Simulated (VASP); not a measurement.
# Al2Cu: relaxation of cell and atoms with PBEsol+D3(BJ)

Crystal: Al2Cu.

```
Cu Al
1.0
    -3.03350    3.03350    2.43850
     3.03350   -3.03350    2.43850
     3.03350    3.03350   -2.43850
Cu Al
2 4
Direct
  0.25000 0.25000 0.00000
  0.75000 0.75000 0.00000
  0.34190 0.15810 0.50000
  0.84190 0.34190 0.18380
  0.65810 0.84190 0.50000
  0.15810 0.65810 0.81620
```

```
Program                : VASP 6.6.1
Task                   : relaxation of cell and atoms
Functional             : PBEsol
Dispersion             : D3(BJ)
Potentials or basis    : VASP PAW PBE potentials, release 64 (Cu, Al)
Cutoff                 : 600 eV
k mesh                 : 7 × 7 × 7
Occupations            : fermi-dirac, width 0.05 eV
Spin                   : no spin polarisation
Dipole correction      : no
Further INCAR settings : ALGO = Normal; EDIFF = 1e-06; IBRION = 2; EDIFFG = -0.01; NSW = 60; ISIF = 3
```

```
Relaxed volume                        : 13.94 Å³/atom
Relaxed cell                          : a = 4.819 Å, b = 4.819 Å, c = 4.819 Å, α = 104.19°, β = 104.19°, γ = 120.64°
Space group after relaxing (to 0.1 Å) : I4/mcm (No. 140)
Energy gained by relaxing             : 24.7 meV/atom
Ionic steps                           : 13
Pressure after relaxing               : 0.0 GPa
Largest force after relaxing          : 0.010 eV/Å
Band gap on the k mesh                : zero (bands 17 and 18 overlap by 3.76 eV)
Dispersion energy per atom            : -0.397 eV
```

Forces in eV/Å, atoms in the order of the input:
```
Cu   0.000  0.000  0.000
Cu   0.000  0.000  0.000
Al   0.007 -0.007  0.000
Al  -0.007 -0.007  0.000
Al  -0.007  0.007  0.000
Al   0.007  0.007  0.000
```

Stress tensor (GPa, compression positive):
```
 0.08  0.00  0.00
 0.00  0.08  0.00
 0.00  0.00 -0.01
```

The path:
```csv
step,energy change (eV),largest force (eV/Å),pressure (GPa),volume (Å³)
1,0.0000,0.0662,-7.34,89.76
2,-0.1184,0.0182,3.96,81.14
3,-0.1479,0.0118,0.15,83.66
4,-0.1478,0.0128,-0.23,83.78
5,-0.1479,0.0132,-0.08,83.78
6,-0.1479,0.0132,-0.31,83.78
7,-0.1480,0.0103,-0.02,83.67
8,-0.1480,0.0101,-0.07,83.66
9,-0.1480,0.0095,-0.12,83.64
10,-0.1480,0.0085,0.11,83.60
11,-0.1480,0.0092,0.15,83.61
12,-0.1480,0.0095,0.09,83.63
13,-0.1480,0.0096,0.05,83.63
```

Final structure:
```xyz
6
Lattice="-2.9602 2.9602 2.3860 2.9602 -2.9602 2.3860 2.9602 2.9602 -2.3860" Properties=species:S:1:pos:R:3 pbc="T T T"
Cu    0.0000    0.0000    1.1930
Cu    0.0000    0.0000    3.5790
Al    0.9381    2.0221    0.0000
Al   -0.9381    2.0221    2.3860
Al    2.0221    0.9381    2.3860
Al    3.8983    0.9381    0.0000
```

Levels at points of the mesh, in eV from the Fermi level:
```tsv
k point	band 13	band 14	band 15	band 16	band 17	band 18	band 19	band 20	band 21
(0.00, 0.00, 0.00)	-3.19	-2.16	-1.60	-1.42	-1.42	-1.00	-0.21	-0.12	1.63
```

It took 8.3 min on 1 thread of Intel(R) Xeon(R) Platinum 8488C (Sapphire Rapids), with other jobs on the host, peak memory 0.3 GiB.

Caveat: the PAW data sets were made with another functional, which shifts forces and pressure a little.
